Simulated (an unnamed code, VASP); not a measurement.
# Two plane-wave programs on C

File INCAR:

```
SYSTEM = C
PREC = Accurate
ENCUT = 1300
EDIFF = 1E-7
ISMEAR = 0
SIGMA = 0.1
LREAL = .False.
LASPH = .True.
NELM = 120
ALGO = Normal
ISIF = 3
LWAVE = .False.
LCHARG = .False.
GGA = PE
IBRION = 2
NSW = 90
EDIFFG = -0.04
GGA_COMPAT = .False.
NELMIN = 4
```

Contents of KPOINTS:

```
Automatic mesh
0
Gamma
  8 12 8
  0 0 0
```

Contents of POSCAR:

```
C
1.0
    2.0266764400      0.0000000000      0.0000000000
    0.0000000000      1.3614597500      0.0000000000
   -0.8771826400      0.0000000000      2.3216331700
C
1
Direct
    0.5000000000      0.0000000000      0.0000000000
```

Input for the unnamed code:

```yaml
crystal:
  lattice:
    - [2.02667644, 0.0, 0.0]
    - [0.0, 1.36145975, 0.0]
    - [-0.87718264, 0.0, 2.32163317]
  atoms:
    - { symbol: C, position: [0.5, 0.0, 0.0] }
basis:
  ecutwfc: 420
kpoints:
  mp_grid: { grid: [8, 12, 8] }
hamiltonian:
  xc: pbe
scf:
  occupations: { method: gaussian, width: 0.1 }
  lower_state_search: "off"
output:
  forces: true
  stress: true
  eigenvalues: true
relax:
  adjacent_minimum: "off"
  f_tol: 0.04
  max_steps: 70
  cell: { stress_tol: 0.4 }
```

Alike in both runs: task relaxation of cell and atoms; functional PBE; k mesh 8 × 12 × 8; occupations gaussian, width 0.1 eV; no spin polarisation.

```csv
,VASP,unnamed code
version,VASP 6.6.1,unnamed code
potentials or method,"VASP PAW PBE potentials, release 64 (C_h), cutoff 1300 eV","scalar-relativistic, plane waves, PAW"
valence electrons in the cell,4,4
```

```tsv
	VASP	unnamed code	unnamed code less VASP
gap on the k mesh at the Fermi level, each at its own relaxed structure (eV)	none	none	-
relaxed volume (Å³/atom)	11.35	12.27	+0.916
relaxed length of the cell vector where the two differ most in proportion (Å)	3.037	3.296	+0.2589
```

A gap of «none» marks a metal or a gap that the smearing closes. One of these differences is far larger than is usual between the two programs; its cause wasn't traced.

The k mesh is coarse, so the values compare programs but aren't converged. Noted on VASP's run: the volume moved by over 15 %.

Run times:

- unnamed code: 24 s of wall time on 1 thread of an Intel Xeon at 2.7 GHz, started by `dft run input.yaml --threads 1 --pin off --max-ram 2560MiB --backend cpu --events-out ev --progress --plain --runs-dir out`.

Each time is that of a single run on a shared host, so it is rough. The unnamed code's time covers its whole relaxation, of 21 steps. The unnamed code was a development build. These times show the scale of the cost.
